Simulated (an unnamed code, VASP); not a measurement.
# One calculation of SbAs, two programs

```xyz
2
Lattice="3.8310 0.0000 0.0000 -1.9155 3.3178 0.0000 0.0000 0.0000 28.0000" Properties=species:S:1:pos:R:3 pbc="T T T"
As    0.0000    2.2118   14.7575
Sb    1.9155    1.1059   13.2425
```

Alike in both runs: functional PBE; dispersion D3(BJ); k mesh 6 × 6 × 1; occupations gaussian, width 0.1 eV; no spin polarisation.

The unnamed code relaxed the structure, and its values are those at the end. VASP's run is a single point on that final structure, the one shown.

|  | VASP | unnamed code |
| --- | --- | --- |
| version | VASP 6.6.1 | unnamed code |
| potentials or method | VASP PAW PBE potentials, release 64 (As, Sb), cutoff 400 eV | scalar-relativistic, plane waves, PAW |
| valence electrons in the cell | 10 | 30 |

The unnamed code gave:

* gap on the k mesh at the Fermi level (eV): 1.43
* least direct gap on the mesh (eV): 1.81
* rms of the force components (eV/Å): 0.001

Task: Estimate VASP's values.

Result: gap on the k mesh at the Fermi level (eV): 1.44; least direct gap on the mesh (eV): 1.79; rms of the force components (eV/Å): 0.050.

VASP's potentials hold 10 valence electrons a cell and the unnamed code's 30, so a difference there can come from the potentials and not from the codes.

Neither program's run includes spin-orbit coupling.

How long it took:

|  | unnamed code | VASP |
| --- | --- | --- |
| wall time | 40 s | not given |
| run on | 1 thread | 1 core |
| processor | Arm Neoverse V1 | Intel Xeon 6975P-C (Granite Rapids) |
| launch command | `dft run input.yaml --threads 1 --pin off --max-ram 3072MiB --backend cpu --events-out ev --progress --plain --runs-dir out` | `mpirun -np 1 vasp_std > vasp.out` |

Each time is that of a single run on a shared host, so it is rough. The unnamed code's time covers its whole relaxation, of 7 steps. The unnamed code was a development build. These times show the scale of the cost.
